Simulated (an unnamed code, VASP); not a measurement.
# B4As3N: VASP beside the unnamed code

Contents of POSCAR:

```
B4As3N
1.0
    5.2631474386     -1.6112977965     -0.0016576407
    5.2631474386      1.6112977965     -0.0016576407
   -0.9586497393      0.0000000000      5.4729043792
N As B
1 3 4
Direct
    0.0024046120      0.0024046120      0.0111311065
    0.5028313030      0.5028313030      0.4945451016
    0.7444577111      0.7444577111      0.2352333209
    0.2519004251      0.2519004251      0.7673280573
    0.4490386256      0.4490386256      0.8556279006
    0.9453876005      0.9453876005      0.2632827025
    0.1557681804      0.1557681804      0.0569433699
    0.6982115423      0.6982115423      0.5659084407
```

INCAR.step1

```
ALGO = Normal
EDIFF = 1E-4
ENCUT = 520
GGA = PE
ISMEAR = -1
LASPH = T
LCHARG = F
LREAL = F
LWAVE = T
NBANDS = 26
NELM = 100
PREC = Accurate
SIGMA = 0.02
```

File INCAR.step2:

```
ALGO = Normal
EDIFF = 1E-6
ENCUT = 520
ISIF = 2
ISMEAR = -1
ISTART = 1
LASPH = T
LCHARG = T
LELF = T
LMIXTAU = T
LREAL = F
LVHAR = T
LWAVE = F
METAGGA = R2SCAN
NBANDS = 26
NELM = 100
PREC = Accurate
SIGMA = 0.02
```

The input KPOINTS:

```
k-points
0
Gamma
  8 8 6
```

Input for the unnamed code:

```yaml
crystal:
  lattice:
    - [5.2631474386, -1.6112977965, -0.0016576407]
    - [5.2631474386, 1.6112977965, -0.0016576407]
    - [-0.9586497393, 0.0, 5.4729043792]
  atoms:
    - { symbol: "N", position: [0.002404612, 0.002404612, 0.0111311065] }
    - { symbol: As, position: [0.502831303, 0.502831303, 0.4945451016] }
    - { symbol: As, position: [0.7444577111, 0.7444577111, 0.2352333209] }
    - { symbol: As, position: [0.2519004251, 0.2519004251, 0.7673280573] }
    - { symbol: B, position: [0.4490386256, 0.4490386256, 0.8556279006] }
    - { symbol: B, position: [0.9453876005, 0.9453876005, 0.2632827025] }
    - { symbol: B, position: [0.1557681804, 0.1557681804, 0.0569433699] }
    - { symbol: B, position: [0.6982115423, 0.6982115423, 0.5659084407] }
kpoints:
  mp_grid: { grid: [8, 8, 6] }
  band_path:
    path:
      - [0.0, 0.0, 0.0]
      - [-0.2741531172, 0.2741531172, 0.0]
      - [0.2741531172, 0.7258468828, 0.0]
      - [0.5, 0.5, 0.0]
      - [0.5, 0.5, -0.5]
      - [0.2662439923, 0.7337560077, -0.5]
      - [-0.2662439923, 0.2662439923, -0.5]
      - [0.0, 0.0, -0.5]
      - [0.0, 0.5, -0.5]
    npoints: 1
hamiltonian:
  xc: r2scan
scf:
  occupations: { method: fermi_dirac, width: 0.02 }
  n_extra_bands: 6
output:
  forces: true
  stress: true
  eigenvalues: true
```

Alike in both runs: task single point; functional r2SCAN; k mesh 8 × 8 × 6; occupations fermi-dirac, width 0.02 eV; no spin polarisation.

```csv
,VASP,unnamed code
version,VASP 6.6.1,unnamed code
potentials or method,"VASP PAW PBE potentials, release 64 (N, As, B)","plane waves, PAW"
plane-wave cutoff (eV),520,500
valence electrons in the cell,32,62
```

The unnamed code gave:

```
pressure (GPa)                                                : 0.0
traceless stress, the component that is largest in VASP (GPa) : -0.01
rms of the force components (eV/Å)                            : 0.001
```

**Question.** Which values does VASP return?

**Answer.** Pressure (GPa): 0.4; traceless stress, the component that is largest in VASP (GPa): -0.08; rms of the force components (eV/Å): 0.012.

VASP's potentials were made for PBE, not for r2SCAN. Atom by atom the forces differ by 0.012 eV/Å (rms over components). The functional is the same, so the differences come from potentials, cutoffs and numerics. VASP's potentials hold 32 valence electrons a cell and the unnamed code's 62, so a difference there can come from the potentials and not from the codes.

Time and hardware:

|  | VASP | unnamed code |
| --- | --- | --- |
| wall time | not given | 26 s |
| run on | 1 core | 4 threads |
| processor | Intel Xeon Platinum 8488C (Sapphire Rapids) | Arm Neoverse V1 |
| launch command | `mpirun -np 1 vasp_std > vasp.out` | `dft run input.yaml --threads 4 --pin off --max-ram 6451MiB --backend cpu --events-out ev --progress --plain --runs-dir out` |

Each run was timed once on a host shared with other jobs, which can slow it. A time includes anything else that the run computed. The unnamed code was a development build.
